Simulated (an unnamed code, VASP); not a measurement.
# LiMgBN2: VASP beside the unnamed code

INCAR

```
SYSTEM = LiMgBN2
PREC     = Accurate       ! precision mode
ENCUT    = 520            ! plane-wave cutoff, eV
EDIFF    = 1E-6           ! SCF threshold, eV
ISMEAR   = 0              ! smearing method
SIGMA    = 0.01           ! smearing width, eV
LREAL    = .FALSE.        ! projectors in reciprocal space
LASPH    = .TRUE.         ! aspherical terms in the spheres
NELM     = 60             ! most SCF steps
ALGO     = Normal         ! electronic algorithm
ISIF     = 2              ! what is computed and relaxed
LWAVE    = .FALSE.        ! write WAVECAR
LCHARG   = .TRUE.         ! write CHGCAR
GGA      = PE             ! functional
LELF     = .TRUE.         ! ELF
LVHAR    = .TRUE.       
NBANDS   = 17             ! bands
```

Contents of KPOINTS:

```
Automatic mesh
0
G
  8 8 8
  0 0 0
```

POSCAR

```
LiMgBN2
1.0
   -1.9230261055      1.9230261055      4.4898685562
    1.9230261055     -1.9230261055      4.4898685562
    1.9230261055      1.9230261055     -4.4898685562
Li Mg B N
1 1 1 2
Direct
    0.2500000000      0.7500000000      0.5000000000
    0.7500000000      0.2500000000      0.5000000000
    0.5000000000      0.5000000000      0.0000000000
    0.6512286241      0.6512286241      0.0000000000
    0.3487713759      0.3487713759      0.0000000000
```

Input for the unnamed code:

```yaml
crystal:
  lattice:
    - [-1.9230261055, 1.9230261055, 4.4898685562]
    - [1.9230261055, -1.9230261055, 4.4898685562]
    - [1.9230261055, 1.9230261055, -4.4898685562]
  atoms:
    - { symbol: Li, position: [0.25, 0.75, 0.5] }
    - { symbol: Mg, position: [0.75, 0.25, 0.5] }
    - { symbol: B, position: [0.5, 0.5, 0.0] }
    - { symbol: "N", position: [0.6512286241, 0.6512286241, 0.0] }
    - { symbol: "N", position: [0.3487713759, 0.3487713759, 0.0] }
kpoints:
  mp_grid: { grid: [8, 8, 8] }
hamiltonian:
  xc: pbe
scf:
  occupations: { method: fixed }
  n_extra_bands: 5
output:
  forces: true
  stress: true
  eigenvalues: true
```

Alike in both runs: task single point; functional PBE; k mesh 8 × 8 × 8; no spin polarisation.

|  | VASP | unnamed code |
| --- | --- | --- |
| version | VASP 6.6.1 | unnamed code |
| potentials or method | VASP PAW PBE potentials, release 64 (Li_sv, Mg, B, N) | plane waves, PAW |
| plane-wave cutoff (eV) | 520 | 420 |
| occupations | gaussian, width 0.01 eV | fixed |
| valence electrons in the cell | 18 | 26 |

|  | VASP | unnamed code | unnamed code less VASP |
| --- | --- | --- | --- |
| gap on the k mesh at the Fermi level (eV) | 2.54 | 2.54 | +0.005 |
| rms of the force components (eV/Å) | 0.174 | 0.175 | +0.0008 |

Atom by atom the forces differ by 0.001 eV/Å (rms over components). VASP's potentials hold 18 valence electrons a cell and the unnamed code's 26, so a difference there can come from the potentials and not from the codes.

Noted on VASP's run: the cutoff is under 1.25 times that of the potentials, so the pressure is a little rough.

Run times:

- unnamed code: 3 s of wall time on 2 threads of an Arm Neoverse V2, started by `dft run input.yaml --threads 2 --pin off --max-ram 3686MiB --backend cpu --events-out ev --progress --plain --runs-dir out`.

Each time is that of a single run on a host shared with other jobs, which can slow it. A run may also have computed things that aren't shown. The unnamed code was a development build. These times show the scale of the cost.
